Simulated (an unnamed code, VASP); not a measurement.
**Ga4P3N in VASP and in the unnamed code**

```xyz
8
Lattice="6.8509 -1.8468 0.0254 6.8509 1.8468 0.0254 -2.9867 0.0000 5.6268" Properties=species:S:1:pos:R:3 pbc="T T T"
N    -1.9644    0.0000    3.7253
P     9.9758    0.0000    0.4472
P     6.3311    0.0000    0.9940
P     1.7637    0.0000    3.3403
Ga   -0.1847    0.0000    4.6803
Ga   11.9716    0.0000    1.7702
Ga    8.3631    0.0000    2.0483
Ga    3.9255    0.0000    4.2859
```

Alike in both runs: task single point; functional PBE; k mesh 8 × 8 × 4; occupations fermi-dirac, width 0.02 eV; no spin polarisation.

|  | VASP | unnamed code |
| --- | --- | --- |
| version | VASP 6.6.1 | unnamed code |
| potentials or method | VASP PAW PBE potentials, release 64 (N, P, Ga_d) | plane waves, PAW |
| plane-wave cutoff (eV) | 600 | 420 |
| valence electrons in the cell | 72 | 72 |

The unnamed code gave:

```
pressure (GPa)                     : 3.0
rms of the force components (eV/Å) : 0.035
```

Problem. What did VASP give for the same quantities?

Solution. Pressure (GPa): 2.9; rms of the force components (eV/Å): 0.034.

The functional is the same, so the differences come from potentials, cutoffs and numerics.

Time and hardware:

- unnamed code: 34 s of wall time on 4 threads of an AMD EPYC 7R43 (Zen 3), started by `dft run input.yaml --threads 4 --pin off --max-ram 6451MiB --backend cpu --events-out ev --progress --plain --runs-dir out`.

Each run was timed once on a shared host, so it is rough. A time includes anything else that the run computed. The unnamed code was a development build. These times show the scale of the cost.
